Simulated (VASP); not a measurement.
# MgZn2O3 (P6mm) in VASP: single point with PBE

Aim: the single point of MgZn2O3 with PBE.

All numbers are computed with VASP 6.6.1; they aren't measurements. Logs are shortened: lines on timing, memory, paths and dates and some standing lists are left out, and cuts for length are marked.

**1. The cell of the first run**

The structure is hexagonal, space group P6mm (No. 183). Conventional cell: a = 4.336 Å, b = 4.336 Å, c = 5.068 Å, α = 90.00°, β = 90.00°, γ = 120.00°. Mg (site symmetry 6mm) has 8 O at 2.20 to 2.86 Å within 2.9 Å. Within 3.2 Å of Zn (site symmetry 3m) lie 5 O at 2.45 to 2.62 Å and 3 Zn at 2.50 Å and 3 Mg at 3.07 Å. Within 2.9 Å of O (site symmetry 6mm) lie 2 Mg at 2.20 to 2.86 Å and 6 Zn at 2.54 Å. Within 3.2 Å of O (site symmetry 3m) lie 2 Zn at 2.45 to 2.62 Å and 3 O at 2.50 Å and 3 Mg at 2.64 Å.

**2. Single point, PBE**

The input, INCAR:

```
ALGO = Normal ; EDIFF = 1E-6
ENCUT = 520 ; GGA = PE
ISIF = 2 ; ISMEAR = 0
LASPH = T ; LCHARG = F
LREAL = F ; LWAVE = F
NBANDS = 31 ; NELM = 100
PREC = Accurate ; SIGMA = 0.1
```

The input, KPOINTS:

```
k-points
0
Gamma
  6 6 4
```

The input, POSCAR:

```
MgZn2O3
1.0
    4.3363179200      0.0000000000      0.0000000000
   -2.1681589600      3.7553614800      0.0000000000
    0.0000000000      0.0000000000      5.0682659600
Mg Zn O
1 2 3
Direct
    0.0000000000      0.0000000000      0.9601736300
    0.3333333300      0.6666666700      0.3103406800
    0.6666666700      0.3333333300      0.3103406800
    0.0000000000      0.0000000000      0.3949210800
    0.3333333300      0.6666666700      0.7940848300
    0.6666666700      0.3333333300      0.7940848300
```

Potentials or basis: VASP PAW PBE potentials, release 64 (Mg, Zn, O).

Command:

```bash
cat potpaw_PBE.64/Mg/POTCAR potpaw_PBE.64/Zn/POTCAR potpaw_PBE.64/O/POTCAR > POTCAR
mpirun -np 1 vasp_std > vasp.out
```

OUTCAR:

```text
EDIFF = 1E-6
   ENCUT = 520
   GGA = PE
   ISIF = 2
   ISMEAR = 0
   LASPH = T
   LREAL = F
   NELM = 100
   PREC = Accurate

 ion  position               nearest neighbor table
   1  0.000  0.000  0.960-   4 2.20   5 2.64   6 2.64   6 2.64   5 2.64   6 2.64   5 2.64   3 3.07
                             2 3.07   2 3.07   3 3.07   3 3.07   2 3.07
   2  0.333  0.667  0.310-   5 2.45   3 2.50   3 2.50   3 2.50   1 3.07   1 3.07   1 3.07
   3  0.667  0.333  0.310-   6 2.45   2 2.50   2 2.50   2 2.50   1 3.07   1 3.07   1 3.07
   4  0.000  0.000  0.395-   1 2.20
   5  0.333  0.667  0.794-   2 2.45   1 2.64   1 2.64   1 2.64
   6  0.667  0.333  0.794-   3 2.45   1 2.64   1 2.64   1 2.64

  LATTYP: Found a hexagonal cell.
 ALAT       =     4.3363179200
 C/A-ratio  =     1.1687948286

  Lattice vectors:

 A1 = (   4.3363179200,   0.0000000000,   0.0000000000)
 A2 = (  -2.1681589600,   3.7553614800,   0.0000000000)
 A3 = (   0.0000000000,   0.0000000000,   5.0682659600)

Analysis of symmetry for initial positions (statically):
=====================================================================
 Subroutine PRICEL returns:
 Original cell was already a primitive cell.

 Routine SETGRP: Setting up the symmetry group for a
 hexagonal supercell.

 Subroutine GETGRP returns: Found 12 space group operations
 (whereof 12 operations were pure point group operations)
 out of a pool of 24 trial point group operations.

The static configuration has the point symmetry C_6v.

Analysis of symmetry for dynamics (positions and initial velocities):
=====================================================================
 Subroutine PRICEL returns:
 Original cell was already a primitive cell.

 Routine SETGRP: Setting up the symmetry group for a
 hexagonal supercell.

 Subroutine GETGRP returns: Found 12 space group operations
 (whereof 12 operations were pure point group operations)
 out of a pool of 24 trial point group operations.

The dynamic configuration has the point symmetry C_6v.

 Subroutine INISYM returns: Found 12 space group operations
 (whereof 12 operations are pure point group operations),
 and found     1 'primitive' translations

----------------------------------------------------------------------------------------

                                     Primitive cell

  volume of cell :      82.5339

  direct lattice vectors                    reciprocal lattice vectors
     4.336317920  0.000000000  0.000000000     0.230610398  0.133142975  0.000000000
    -2.168158960  3.755361480  0.000000000     0.000000000  0.266285950  0.000000000
     0.000000000  0.000000000  5.068265960     0.000000000  0.000000000  0.197306141

  length of vectors
     4.336317920  4.336317922  5.068265960     0.266285950  0.266285950  0.197306141

  position of ions in fractional coordinates (direct lattice)
     0.000000000  0.000000000  0.960173630
     0.333333330  0.666666670  0.310340680
     0.666666670  0.333333330  0.310340680
     0.000000000  0.000000000  0.394921080
     0.333333330  0.666666670  0.794084830
     0.666666670  0.333333330  0.794084830

  ion indices of the primitive-cell ions
   primitive index   ion index
                 1           1
                 2           2
                 3           3
                 4           4
                 5           5
                 6           6

----------------------------------------------------------------------------------------

 KPOINTS: k-points

Automatic generation of k-mesh.
 Grid dimensions read from file:
 generate k-points for:    6    6    4

 Generating k-lattice:

  Cartesian coordinates                     Fractional coordinates (reciprocal lattice)
     0.038435066  0.022190496  0.000000000     0.166666667 -0.000000000  0.000000000
     0.000000000  0.044380992  0.000000000     0.000000000  0.166666667  0.000000000
     0.000000000  0.000000000  0.049326535     0.000000000  0.000000000  0.250000000

  Length of vectors
     0.044380992  0.044380992  0.049326535

  Shift w.r.t. Gamma in fractional coordinates (k-lattice)
     0.000000000  0.000000000  0.000000000

 Subroutine IBZKPT returns following result:
 ===========================================

 Found     21 irreducible k-points:

 Following reciprocal coordinates:
            Coordinates               Weight
  0.000000  0.000000  0.000000      1.000000
  0.166667 -0.000000  0.000000      6.000000
  0.333333  0.000000  0.000000      6.000000
  0.500000 -0.000000  0.000000      3.000000
  0.166667  0.166667  0.000000      6.000000
  0.333333  0.166667  0.000000     12.000000
[... 13 lines left out ...]
  0.333333  0.166667  0.500000     12.000000
  0.333333  0.333333  0.500000      2.000000
   k-points           NKPTS =     21   k-points in BZ     NKDIM =     21   number of bands    NBANDS=     31
   number of dos      NEDOS =    301   number of ions     NIONS =      6
   total plane-waves  NPLWV =  40960
   dimension x,y,z NGX =    32 NGY =   32 NGZ =   40
   dimension x,y,z NGXF=    64 NGYF=   64 NGZF=   80
   ions per type =               1   2   3
   NGX,Y,Z   is equivalent  to a cutoff of  12.27, 12.27, 13.12 a.u.
   NGXF,Y,Z  is equivalent  to a cutoff of  24.54, 24.54, 26.24 a.u.
 SYSTEM =  unknown system
   PREC   = accura    normal or accurate (medium, high low for compatibility)
   ISTART =      0    job   : 0-new  1-cont  2-samecut
   ICHARG =      2    charge: 1-file 2-atom 10-const
   ISPIN  =      1    spin polarized calculation?
   LNONCOLLINEAR =      F non collinear calculations
   LSORBIT =      F    spin-orbit coupling
   LASPH  =      T    aspherical Exc in radial PAW
   ENCUT  =  520.0 eV  38.22 Ry    6.18 a.u.   8.06  8.06  9.42*2*pi/ulx,y,z
   NELM   =    100;   NELMIN=  2; NELMDL= -5     # of ELM steps
   EDIFF  = 0.1E-05   stopping-criterion for ELM
   LREAL  =      F    real-space projection
   EDIFFG = 0.1E-04   stopping-criterion for IOM
   NSW    =      0    number of steps for IOM
   IBRION =     -1    ionic relax: 0-MD 1-quasi-New 2-CG
   NFREE  =      0    steps in history (QN), initial steepest desc. (CG)
   ISIF   =      2    stress and relaxation
   ISYM   =      2    0-nonsym 1-usesym 2-fastsym
   POTIM  = 0.5000    time-step for ionic-motion
   TEBEG  =    0.0;   TEEND  =   0.0 temperature during run
   PSTRESS=    0.0 pullay stress
   NELECT =      44.0000    total number of electrons
   NUPDOWN=      -1.0000    fix difference up-down
   EMIN   =  10.00;   EMAX   =-10.00  energy-range for DOS
   EFERMI =   0.00;   METHOD = LEGACY
   ISMEAR =     0;   SIGMA  =   0.10  broadening in eV -4-tet -1-fermi 0-gaus
   EFERMI_NEDOS =   21; number of points for ismear=-14 and -15
   IALGO  =     38    algorithm
   IMIX   =      4    mixing-type and parameters
     AMIX     =   0.40;   BMIX     =  1.00
     AMIX_MAG =   1.60;   BMIX_MAG =  1.00
  volume/ion in A,a.u.               =      13.76        92.83
  Fermi-wavevector in a.u.,A,eV,Ry     =   1.327440  2.508498 23.974792  1.762098
  Thomas-Fermi vector in A             =   2.456752
   LORBIT       =      0    0 simple, 1 ext, 2 COOP (PROOUT), +10 PAW based schemes
   GGA     = PE    functional components
   LHFCALC =     F    Hartree Fock is set to
   AEXX    =    0.0000 exact exchange contribution
   IVDW    =     0    specifies the selected vdW correction
   LEPSILON=     F    determine dielectric tensor
   LRPA    =     F    only Hartree local field effects (RPA)
 non-spin polarized calculation
 Gauss-broadening in eV      SIGMA  =   0.10
  energy-cutoff  :      520.00
  volume of cell :       82.53
 maximum number of plane-waves:      2240
   NGX = 17   NGY = 17   NGZ = 19

 number of electron      43.9999979 magnetization

 Free energy of the ion-electron system (eV)
  ---------------------------------------------------
  ext. energy  EPLUGINS =         0.00000000
  ---------------------------------------------------
  free energy    TOTEN  =       -20.49284595 eV

  energy without entropy =      -20.46333477  energy(sigma->0) =      -20.47809036

 E-fermi :   1.5321     XC(G=0): -10.2177

 val. band max:        1.5242227605   @ k =   0.1667  -0.0000   0.5000
 cond. band min:       1.5605860623   @ k =   0.5000  -0.0000   0.2500
 fundamental gap:      0.0363633019
 Fermi energy:         1.5320843467

 k-point     1 :       0.0000    0.0000    0.0000
  band No.  band energies     occupation
      1     -16.1272      2.00000
      2     -15.3338      2.00000
      3     -13.9313      2.00000
      4      -5.8759      2.00000
      5      -5.8759      2.00000
      6      -5.8575      2.00000
[... 23 lines left out ...]
     30       8.9666      0.00000
     31      12.8452      0.00000

 k-point     2 :       0.1667   -0.0000    0.0000
  band No.  band energies     occupation
      1     -16.0816      2.00000
      2     -15.2785      2.00000
      3     -14.0304      2.00000
      4      -6.1856      2.00000
      5      -6.0198      2.00000
      6      -5.8674      2.00000
[... 23 lines left out ...]
     30       9.4746      0.00000
     31      11.7157      0.00000

 k-point     3 :       0.3333    0.0000    0.0000
  band No.  band energies     occupation
      1     -15.9929      2.00000
      2     -15.1160      2.00000
      3     -14.2786      2.00000
      4      -6.2666      2.00000
      5      -6.1089      2.00000
      6      -5.9423      2.00000
[... 23 lines left out ...]
     30      10.0071      0.00000
     31      11.9565      0.00000

 k-point     4 :       0.5000   -0.0000    0.0000
  band No.  band energies     occupation
      1     -15.9505      2.00000
      2     -14.9682      2.00000
      3     -14.4671      2.00000
      4      -6.1385      2.00000
      5      -6.1383      2.00000
      6      -6.0852      2.00000
[... 533 lines left out ...]
     30       9.7754      0.00000
     31      11.9273      0.00000

 k-point    20 :       0.3333    0.1667    0.5000
  band No.  band energies     occupation
      1     -15.9392      2.00000
      2     -14.9414      2.00000
      3     -14.4495      2.00000
      4      -6.2295      2.00000
      5      -6.0424      2.00000
      6      -6.0035      2.00000
[... 23 lines left out ...]
     30      10.7561      0.00000
     31      12.1852      0.00000

 k-point    21 :       0.3333    0.3333    0.5000
  band No.  band energies     occupation
      1     -15.9272      2.00000
      2     -14.6997      2.00000
      3     -14.6997      2.00000
      4      -6.1939      2.00000
      5      -5.9811      2.00000
      6      -5.9811      2.00000
[... 23 lines left out ...]
     30      10.8639      0.00000
     31      10.9421      0.00000

------------------------ aborting loop because EDIFF is reached ----------------------------------------

  FORCE on cell =-STRESS in cart. coord.  units (eV):
  Direction    XX          YY          ZZ          XY          YZ          ZX
  --------------------------------------------------------------------------------------
  -------------------------------------------------------------------------------------
  Total       -4.0466249     -4.0466249    -14.6516951      0.0000000      0.0000000      0.0000000
  in kB      -78.5545361    -78.5545362   -284.4239720      0.0000000      0.0000000      0.0000000
  external PRESSURE =    -147.1776814 kB  Pullay stress =       0.0000000 kB

 VOLUME and BASIS-vectors are now :
 -----------------------------------------------------------------------------
  energy-cutoff  :      520.00
  volume of cell :       82.53
      direct lattice vectors                 reciprocal lattice vectors
     4.336317920  0.000000000  0.000000000     0.230610398  0.133142975  0.000000000
    -2.168158960  3.755361480  0.000000000     0.000000000  0.266285950  0.000000000
     0.000000000  0.000000000  5.068265960     0.000000000  0.000000000  0.197306141

 POSITION                                       TOTAL-FORCE (eV/Angst)
 -----------------------------------------------------------------------------------
      0.00000      0.00000      4.86642        -0.000000     -0.000000     -2.116500
     -0.00000      2.50357      1.57289         0.000000     -0.000000      1.241722
      2.16816      1.25179      1.57289         0.000000     -0.000000      1.241722
      0.00000      0.00000      2.00157        -0.000000     -0.000000     -2.476918
     -0.00000      2.50357      4.02463        -0.000000      0.000000      1.054987
      2.16816      1.25179      4.02463         0.000000     -0.000000      1.054987
 -----------------------------------------------------------------------------------
    total drift:                               -0.000000     -0.000001     -0.000437

  FREE ENERGIE OF THE ION-ELECTRON SYSTEM (eV)
  ---------------------------------------------------
  free  energy   TOTEN  =       -20.4928459477 eV

  energy  without entropy=      -20.4633347687  energy(sigma->0) =      -20.47809036
```

It took 41 s on 1 thread of Intel Xeon Platinum 8488C (Sapphire Rapids), shared host; peak memory 0.22 GiB.

Results:

- Free energy: -20.4928 eV
- Pressure: -14.7 GPa
- Largest force: 2.477 eV/Å
- Band gap on the k mesh: zero (band 22 reaches 1.95 eV, above the bottom of band 23 at 1.00 eV)

Forces in eV/Å, atoms in the order of the input:
```
Mg   0.000  0.000 -2.116
Zn   0.000  0.000  1.242
Zn   0.000  0.000  1.242
O    0.000  0.000 -2.477
O    0.000  0.000  1.055
O    0.000  0.000  1.055
```

Levels at points of the mesh, in eV from the Fermi level:
```
           k point  band 18  band 19  band 20  band 21  band 22  band 23  band 24  band 25  band 26  band 27
(0.00, 0.00, 0.00)    -2.57    -2.57    -2.16    -1.41    -0.50    -0.50     3.46     3.46     3.89     5.29
(0.50, 0.00, 0.00)    -2.97    -2.58    -2.03    -0.70    -0.62     0.13     0.43     3.95     4.40     6.32
(0.00, 0.00, 0.50)    -2.43    -2.43    -1.37    -0.57    -0.57    -0.16     2.42     3.02     3.02     6.36
(0.50, 0.00, 0.50)    -2.93    -1.99    -1.72    -0.67     0.15     0.66     1.08     3.65     4.43     4.89
```

Caveat: forces of over 1 eV/Å act on the atoms, so gaps and moduli don't describe the material at rest.
